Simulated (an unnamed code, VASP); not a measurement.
# Two plane-wave programs on MgO

```
CELL_PARAMETERS angstrom
0.00000 2.12723 2.12723
2.12723 0.00000 2.12723
2.12723 2.12723 0.00000
ATOMIC_POSITIONS crystal
Mg 0.00000 0.00000 0.00000
O 0.50000 0.50000 0.50000
```

Alike in both runs: functional PBE; k mesh 8 × 8 × 8; occupations gaussian, width 0.02 eV; no spin polarisation.

The unnamed code relaxed the structure, and its values are those at the end. VASP's run is a single point on that final structure, the one shown.

|  | VASP | unnamed code |
| --- | --- | --- |
| version | VASP 6.6.1 | unnamed code |
| potentials or method | VASP PAW PBE potentials, release 64 (Mg_sv, O) | scalar-relativistic, plane waves, PAW |
| plane-wave cutoff (eV) | 840 | 420 |
| valence electrons in the cell | 16 | 16 |

|  | VASP | unnamed code | unnamed code less VASP |
| --- | --- | --- | --- |
| gap on the k mesh at the Fermi level (eV) | 4.45 | 4.46 | +0.006 |
| least direct gap on the mesh (eV) | 4.45 | 4.46 | +0.006 |
| pressure (GPa) | 0.0 | 0.0 | +0.03 |

How long it took:

|  | unnamed code | VASP |
| --- | --- | --- |
| wall time | 2.2 s | not given |
| run on | 3 threads | 1 core |
| processor | Intel Xeon at 2.3 GHz | AMD EPYC 7R13 (Zen 3) |
| launch command | `dft run input.yaml --threads 3 --pin off --max-ram 6144MiB --backend cpu --events-out ev --progress --plain --runs-dir out` | `mpirun -np 1 vasp_std > vasp.out` |

Each time is that of a single run on a host shared with other jobs, which can slow it. The unnamed code's time covers its whole relaxation, of 6 steps. The unnamed code was a development build. These times show the scale of the cost.
